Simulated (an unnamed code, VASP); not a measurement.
Bi in VASP and in the unnamed code

Contents of INCAR:

```
  ALGO = Normal
  EDIFF = 1E-6
  ENCUT = 520
  GGA = PS
  ISIF = 2
  ISMEAR = 0
  IVDW = 12
  LASPH = T
  LCHARG = F
  LREAL = F
  LWAVE = F
  NBANDS = 14
  NELM = 60
  PREC = Accurate
  SIGMA = 0.15
```

The input KPOINTS:

```
k-points
0
Gamma
  16 16 16
```

Contents of POSCAR:

```
Bi
1.0
   -1.8565330651      1.8565330651      2.0585392535
    1.8565330651     -1.8565330651      2.0585392535
    1.8565330651      1.8565330651     -2.0585392535
Bi
1
Direct
    0.0000000000      0.0000000000      0.0000000000
```

Input for the unnamed code:

```yaml
crystal:
  lattice:
    - [-1.8565330651, 1.8565330651, 2.0585392535]
    - [1.8565330651, -1.8565330651, 2.0585392535]
    - [1.8565330651, 1.8565330651, -2.0585392535]
  atoms:
    - { symbol: Bi, position: [0.0, 0.0, 0.0] }
basis:
  ecutwfc: 420
kpoints:
  mp_grid: { grid: [16, 16, 16] }
hamiltonian:
  xc: pbesol
  pseudopotentials: { kind: paw }
  dispersion: d3bj
scf:
  occupations: { method: gaussian, width: 0.15 }
output:
  forces: true
  stress: true
  eigenvalues: true
```

Change from the starting cell: strain +e along x and -e along y +0.0000, strain +e along z and -e/2 along x and y +0.0700.

Alike in both runs: task single point; functional PBEsol; dispersion D3(BJ); k mesh 16 × 16 × 16; occupations gaussian, width 0.15 eV; no spin polarisation.

|  | VASP | unnamed code |
| --- | --- | --- |
| version | VASP 6.6.1 | unnamed code |
| potentials or method | VASP PAW PBE potentials, release 64 (Bi_d) | scalar-relativistic, plane waves, PAW |
| plane-wave cutoff (eV) | 520 | 420 |
| valence electrons in the cell | 15 | 15 |

|  | VASP | unnamed code | unnamed code less VASP |
| --- | --- | --- | --- |
| gap on the k mesh at the Fermi level (eV) | none | none | - |
| pressure (GPa) | 0.5 | 0.5 | +0.05 |
| traceless stress, the component that is largest in VASP (GPa) | -1.38 | -1.38 | -0.002 |

VASP's potentials were made for PBE, not for PBEsol. A gap of «none» marks a metal or a gap that the smearing closes.

Spin-orbit coupling is off throughout.

Time and hardware:

- unnamed code: 10 s of wall time on 1 thread of an Arm Neoverse N1, started by `dft run input.yaml --threads 1 --pin off --max-ram 2048MiB --backend cpu --events-out ev --progress --plain --runs-dir out`.

Each run was timed once on a shared host, so it is rough. A run may also have computed things that aren't shown. The unnamed code was a development build. These times show the scale of the cost.
